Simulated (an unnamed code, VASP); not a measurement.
**One calculation of AgI, two programs**

```xyz
4
Lattice="4.6513 0.0000 0.0000 -2.3256 4.0281 0.0000 0.0000 0.0000 7.5979" Properties=species:S:1:pos:R:3 pbc="T T T"
Ag    0.0000    2.6854    0.0182
Ag    2.3256    1.3427    3.8172
I     0.0000    2.6854    2.8682
I     2.3256    1.3427    6.6671
```

Alike in both runs: task single point; functional PBE; k mesh 6 × 6 × 4; non-collinear spin, spin-orbit coupling.

|  | VASP | unnamed code |
| --- | --- | --- |
| version | VASP 6.6.1 | unnamed code |
| potentials or method | VASP PAW PBE potentials, release 64 (Ag, I) | plane waves, PAW |
| plane-wave cutoff (eV) | 500 | 420 |
| occupations | gaussian, width 0.01 eV | fixed |
| valence electrons in the cell | 36 | 72 |

```tsv
	VASP	unnamed code	unnamed code less VASP
pressure (GPa)	0.6	0.6	+0.04
```

VASP's potentials hold 36 valence electrons a cell and the unnamed code's 72, so a difference there can come from the potentials and not from the codes.

Cost of the runs:

- unnamed code: 20 s of wall time on 1 NVIDIA H100 GPU, with 2 threads of an AMD EPYC 7R13 (Zen 3).

Each time is that of a single run on a host shared with other jobs, which can slow it. A time includes anything else that the run computed. The unnamed code was a development build.
